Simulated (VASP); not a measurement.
Here is a VASP 6.6.1 calculation.

INCAR

```
  ALGO = Fast
  EDIFF = 1E-6
  ENCUT = 520
  GGA = PE
  ISIF = 2
  ISMEAR = 0
  IVDW = 12
  LASPH = T
  LCHARG = F
  LREAL = F
  LWAVE = F
  NBANDS = 18
  NELM = 60
  PREC = Accurate
  SIGMA = 0.15
```

Contents of KPOINTS:

```
k-points
0
Gamma
  24 24 5
```

File POSCAR:

```
Al
1.0
    1.9913628294     -1.9913628294      0.0000000000
    1.9913628294      0.0000000000     -1.9913628294
    8.3984640194      8.3984640194      8.3984640194
Al
6
Direct
    0.6666666667      0.6666666667      0.0790209794
    0.0000000000      0.0000000000      0.8693888470
    0.3333333333      0.3333333333      0.2370945529
    0.6666666667      0.6666666667      0.5532416999
    0.0000000000      0.0000000000      0.3951681264
    0.3333333333      0.3333333333      0.7113152735
```

Potentials or basis: VASP PAW PBE potentials, release 64 (Al).

Command:

```sh
$ cat potpaw_PBE.64/Al/POTCAR > POTCAR
$ mpirun -np 1 vasp_std > vasp.out
```

Q: Predict the band gap on the k mesh.

A: Zero (bands 9 and 10 overlap by 4.51 eV).

Q: Predict the dispersion energy per atom.

A: -0.334 eV.

Q: Estimate the pressure.

A: -1.8 GPa.

Stress tensor (GPa, compression positive):
```
-1.76 -0.17 -0.17
-0.17 -1.76 -0.17
-0.17 -0.17 -1.76
```

Caveat: the cell differs from its parent crystal (the distance across one plane changed).

The PBE+D3(BJ) single point behind this (6 atoms in its input) took 4.2 min on one MPI rank of Intel Xeon 6975P-C (Granite Rapids). The host was shared with other jobs, which can slow a run.
